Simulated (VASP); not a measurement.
# SO (rock salt type) (Fm-3m) in VASP: single point with PBE

Aim: the single point of SO (rock salt type) with PBE.

Program: VASP 6.6.1. These are calculated values, not measurements. Logs are shortened: lines on timing, memory, paths and dates and some standing lists are left out, and cuts for length are marked.

## 1. The cell of the first run

Symmetry: Fm-3m, No. 225, cubic system. The conventional cell has a = 4.560 Å, b = 4.560 Å, c = 4.560 Å, α = 90.00°, β = 90.00°, γ = 90.00°. S (site symmetry m-3m) has 6 O at 2.28 Å within 3.0 Å. O (site symmetry m-3m) has 6 S at 2.28 Å within 3.0 Å.

## 2. Single point, PBE

Contents of INCAR:

```
ALGO     = Normal         # electronic algorithm
EDIFF    = 1E-6           # SCF threshold, eV
ENCUT    = 600            # plane-wave cutoff, eV
GGA      = PE             # functional
GGA_COMPAT= F            
ISIF     = 2              # what is computed and relaxed
ISMEAR   = -1             # smearing method
LASPH    = T              # aspherical terms in the spheres
LCHARG   = F              # write CHGCAR
LREAL    = F              # projectors in reciprocal space
LWAVE    = F              # write WAVECAR
NBANDS   = 13             # bands
NELM     = 120            # most SCF steps
PREC     = Accurate       # precision mode
SIGMA    = 0.06122561905347299 # smearing width, eV
```

Contents of KPOINTS:

```
k-points
0
Gamma
  21 21 21
```

Contents of POSCAR:

```
SO
1.0
    0.0000000000      2.2797664832      2.2797664832
    2.2797664832      0.0000000000      2.2797664832
    2.2797664832      2.2797664832      0.0000000000
S O
1 1
Direct
    0.0000000000      0.0000000000      0.0000000000
    0.5000000000      0.5000000000      0.5000000000
```

Potentials or basis: VASP PAW PBE potentials, release 64 (S, O).

Run with:

```bash
$ cat potpaw_PBE.64/S/POTCAR potpaw_PBE.64/O/POTCAR > POTCAR
$ mpirun -np 1 vasp_std > vasp.out
```

OUTCAR:

```text
EDIFF = 1E-6
   ENCUT = 600
   GGA = PE
   ISIF = 2
   ISMEAR = -1
   LASPH = T
   LREAL = F
   NELM = 120
   PREC = Accurate

 ion  position               nearest neighbor table
   1  0.000  0.000  0.000-   2 2.28   2 2.28   2 2.28   2 2.28   2 2.28   2 2.28
   2  0.500  0.500  0.500-   1 2.28   1 2.28   1 2.28   1 2.28   1 2.28   1 2.28

  LATTYP: Found a face centered cubic cell.
 ALAT       =     4.5595329664

  Lattice vectors:

 A1 = (   0.0000000000,   2.2797664832,   2.2797664832)
 A2 = (   2.2797664832,   0.0000000000,   2.2797664832)
 A3 = (   2.2797664832,   2.2797664832,   0.0000000000)

Analysis of symmetry for initial positions (statically):
=====================================================================
 Subroutine PRICEL returns:
 Original cell was already a primitive cell.

 Routine SETGRP: Setting up the symmetry group for a
 face centered cubic supercell.

 Subroutine GETGRP returns: Found 48 space group operations
 (whereof 48 operations were pure point group operations)
 out of a pool of 48 trial point group operations.

The static configuration has the point symmetry O_h .

Analysis of symmetry for dynamics (positions and initial velocities):
=====================================================================
 Subroutine PRICEL returns:
 Original cell was already a primitive cell.

 Routine SETGRP: Setting up the symmetry group for a
 face centered cubic supercell.

 Subroutine GETGRP returns: Found 48 space group operations
 (whereof 48 operations were pure point group operations)
 out of a pool of 48 trial point group operations.

The dynamic configuration has the point symmetry O_h .

 Subroutine INISYM returns: Found 48 space group operations
 (whereof 48 operations are pure point group operations),
 and found     1 'primitive' translations

----------------------------------------------------------------------------------------

                                     Primitive cell

  volume of cell :      23.6974

  direct lattice vectors                    reciprocal lattice vectors
     0.000000000  2.279766483  2.279766483    -0.219320708  0.219320708  0.219320708
     2.279766483  0.000000000  2.279766483     0.219320708 -0.219320708  0.219320708
     2.279766483  2.279766483  0.000000000     0.219320708  0.219320708 -0.219320708

  length of vectors
     3.224076680  3.224076680  3.224076680     0.379874610  0.379874610  0.379874610

  position of ions in fractional coordinates (direct lattice)
     0.000000000  0.000000000  0.000000000
     0.500000000  0.500000000  0.500000000

  ion indices of the primitive-cell ions
   primitive index   ion index
                 1           1
                 2           2

----------------------------------------------------------------------------------------

 KPOINTS: k-points

Automatic generation of k-mesh.
 Grid dimensions read from file:
 generate k-points for:   21   21   21

 Generating k-lattice:

  Cartesian coordinates                     Fractional coordinates (reciprocal lattice)
    -0.010443843  0.010443843  0.010443843     0.047619048  0.000000000  0.000000000
     0.010443843 -0.010443843  0.010443843     0.000000000  0.047619048  0.000000000
     0.010443843  0.010443843 -0.010443843     0.000000000  0.000000000  0.047619048

  Length of vectors
     0.018089267  0.018089267  0.018089267

  Shift w.r.t. Gamma in fractional coordinates (k-lattice)
     0.000000000  0.000000000  0.000000000

 Subroutine IBZKPT returns following result:
 ===========================================

 Found    286 irreducible k-points:

 Following reciprocal coordinates:
            Coordinates               Weight
  0.000000  0.000000  0.000000      1.000000
  0.047619  0.000000  0.000000      8.000000
  0.095238  0.000000  0.000000      8.000000
  0.142857  0.000000  0.000000      8.000000
  0.190476  0.000000  0.000000      8.000000
  0.238095  0.000000  0.000000      8.000000
[... 16 lines left out ...]
 -0.428571  0.047619  0.000000     24.000000
 -0.380952  0.047619  0.000000     24.000000
 [... further k-points ...]
   k-points           NKPTS =    286   k-points in BZ     NKDIM =    286   number of bands    NBANDS=     13
   number of dos      NEDOS =    301   number of ions     NIONS =      2
   total plane-waves  NPLWV =  21952
   dimension x,y,z NGX =    28 NGY =   28 NGZ =   28
   dimension x,y,z NGXF=    56 NGYF=   56 NGZF=   56
   ions per type =               1   1
   NGX,Y,Z   is equivalent  to a cutoff of  14.44, 14.44, 14.44 a.u.
   NGXF,Y,Z  is equivalent  to a cutoff of  28.88, 28.88, 28.88 a.u.
 SYSTEM =  unknown system
   PREC   = accura    normal or accurate (medium, high low for compatibility)
   ISTART =      0    job   : 0-new  1-cont  2-samecut
   ICHARG =      2    charge: 1-file 2-atom 10-const
   ISPIN  =      1    spin polarized calculation?
   LNONCOLLINEAR =      F non collinear calculations
   LSORBIT =      F    spin-orbit coupling
   LASPH  =      T    aspherical Exc in radial PAW
   ENCUT  =  600.0 eV  44.10 Ry    6.64 a.u.   6.44  6.44  6.44*2*pi/ulx,y,z
   NELM   =    120;   NELMIN=  2; NELMDL= -5     # of ELM steps
   EDIFF  = 0.1E-05   stopping-criterion for ELM
   LREAL  =      F    real-space projection
   EDIFFG = 0.1E-04   stopping-criterion for IOM
   NSW    =      0    number of steps for IOM
   IBRION =     -1    ionic relax: 0-MD 1-quasi-New 2-CG
   NFREE  =      0    steps in history (QN), initial steepest desc. (CG)
   ISIF   =      2    stress and relaxation
   ISYM   =      2    0-nonsym 1-usesym 2-fastsym
   POTIM  = 0.5000    time-step for ionic-motion
   TEBEG  =    0.0;   TEEND  =   0.0 temperature during run
   PSTRESS=    0.0 pullay stress
   NELECT =      12.0000    total number of electrons
   NUPDOWN=      -1.0000    fix difference up-down
   EMIN   =  10.00;   EMAX   =-10.00  energy-range for DOS
   EFERMI =   0.00;   METHOD = LEGACY
   ISMEAR =    -1;   SIGMA  =   0.06  broadening in eV -4-tet -1-fermi 0-gaus
   EFERMI_NEDOS =   21; number of points for ismear=-14 and -15
   IALGO  =     38    algorithm
   IMIX   =      4    mixing-type and parameters
     AMIX     =   0.40;   BMIX     =  1.00
     AMIX_MAG =   1.60;   BMIX_MAG =  1.00
  volume/ion in A,a.u.               =      11.85        79.96
  Fermi-wavevector in a.u.,A,eV,Ry     =   1.304873  2.465852 23.166549  1.702693
  Thomas-Fermi vector in A             =   2.435780
   LORBIT       =      0    0 simple, 1 ext, 2 COOP (PROOUT), +10 PAW based schemes
   GGA     = PE    functional components
   LHFCALC =     F    Hartree Fock is set to
   AEXX    =    0.0000 exact exchange contribution
   IVDW    =     0    specifies the selected vdW correction
   LEPSILON=     F    determine dielectric tensor
   LRPA    =     F    only Hartree local field effects (RPA)
 non-spin polarized calculation
  energy-cutoff  :      600.00
  volume of cell :       23.70
 maximum number of plane-waves:       817
 NGX is ok and might be reduce to    28

 number of electron      12.0000002 magnetization

 Free energy of the ion-electron system (eV)
  ---------------------------------------------------
  ext. energy  EPLUGINS =         0.00000000
  ---------------------------------------------------
  free energy    TOTEN  =        -7.08361006 eV

  energy without entropy =       -7.06811871  energy(sigma->0) =       -7.07586438

 E-fermi :   6.6094     XC(G=0): -11.3092

 val. band max:        6.6080105259   @ k =  -0.4762   0.1905   0.0952
 cond. band min:       6.6148601890   @ k =  -0.2381   0.2381   0.0952
 fundamental gap:      0.0068496631
 Fermi energy:         6.6093769495

 k-point     1 :       0.0000    0.0000    0.0000
  band No.  band energies     occupation
      1     -14.1725      2.00000
      2      -4.5059      2.00000
      3       2.2510      2.00000
      4       2.2510      2.00000
      5       2.2510      2.00000
      6       8.3621      0.00000
      7       8.3621      0.00000
      8       8.3621      0.00000
      9      16.0633      0.00000
     10      16.0633      0.00000
     11      16.0633      0.00000
     12      19.3457      0.00000
     13      19.3457      0.00000

 k-point     2 :       0.0476    0.0000    0.0000
  band No.  band energies     occupation
      1     -14.1459      2.00000
      2      -4.5633      2.00000
      3       2.2542      2.00000
      4       2.2542      2.00000
      5       2.2759      2.00000
      6       8.2600      0.00000
      7       8.2920      0.00000
      8       8.2920      0.00000
      9      16.0098      0.00000
     10      16.1352      0.00000
     11      16.1352      0.00000
     12      19.4471      0.00000
     13      19.4471      0.00000

 k-point     3 :       0.0952    0.0000    0.0000
  band No.  band energies     occupation
      1     -14.0667      2.00000
      2      -4.7304      2.00000
      3       2.2649      2.00000
      4       2.2649      2.00000
      5       2.3481      2.00000
      6       7.9746      0.00000
      7       8.0931      0.00000
      8       8.0931      0.00000
      9      15.8787      0.00000
     10      16.3456      0.00000
     11      16.3456      0.00000
     12      19.7414      0.00000
     13      19.7414      0.00000
[... 305 lines left out ...]
 k-point    23 :      -0.4286    0.0476    0.0000
  band No.  band energies     occupation
      1     -12.6193      2.00000
      2      -7.1993      2.00000
      3       2.1548      2.00000
      4       2.6147      2.00000
      5       3.8143      2.00000
      6       4.4042      2.00000
      7       5.7295      2.00000
      8       6.2190      1.99660
      9      16.0472      0.00000
     10      19.7694      0.00000
     11      19.8155      0.00000
     12      23.2906      0.00000
     13      24.6376      0.00000

 k-point    24 :      -0.3810    0.0476    0.0000
  band No.  band energies     occupation
      1     -12.7735      2.00000
      2      -6.9704      2.00000
      3       2.0726      2.00000
      4       2.6441      2.00000
      5       3.6176      2.00000
      6       4.7295      2.00000
      7       5.8148      2.00000
      8       6.4582      1.84394
      9      15.9275      0.00000
     10      19.3804      0.00000
     11      19.5370      0.00000
     12      23.0976      0.00000
     13      23.9740      0.00000

 [... further k-points ...]

------------------------ aborting loop because EDIFF is reached ----------------------------------------

  FORCE on cell =-STRESS in cart. coord.  units (eV):
  Direction    XX          YY          ZZ          XY          YZ          ZX
  --------------------------------------------------------------------------------------
  -------------------------------------------------------------------------------------
  Total        0.7949191      0.7949191      0.7949191      0.0000000     -0.0000000      0.0000000
  in kB       53.7443036     53.7443036     53.7443036      0.0000000     -0.0000000      0.0000000
  external PRESSURE =      53.7443036 kB  Pullay stress =       0.0000000 kB

 VOLUME and BASIS-vectors are now :
 -----------------------------------------------------------------------------
  energy-cutoff  :      600.00
  volume of cell :       23.70
      direct lattice vectors                 reciprocal lattice vectors
     0.000000000  2.279766483  2.279766483    -0.219320708  0.219320708  0.219320708
     2.279766483  0.000000000  2.279766483     0.219320708 -0.219320708  0.219320708
     2.279766483  2.279766483  0.000000000     0.219320708  0.219320708 -0.219320708

 POSITION                                       TOTAL-FORCE (eV/Angst)
 -----------------------------------------------------------------------------------
      0.00000      0.00000      0.00000        -0.000000      0.000000     -0.000000
      2.27977      2.27977      2.27977         0.000000     -0.000000      0.000000
 -----------------------------------------------------------------------------------
    total drift:                                0.000000      0.000000      0.000000

  FREE ENERGIE OF THE ION-ELECTRON SYSTEM (eV)
  ---------------------------------------------------
  free  energy   TOTEN  =        -7.0836100576 eV

  energy  without entropy=       -7.0681187085  energy(sigma->0) =       -7.07586438
```

Wall time 3.1 min (1 thread of Intel Xeon (Emerald Rapids), shared host); peak memory 0.23 GiB.

Results:

- Free energy: -7.0836 eV
- Pressure: 5.4 GPa
- Band gap on the k mesh: zero (bands 6 and 7 overlap by 3.18 eV)

Caveat: the cell stands under pressure.
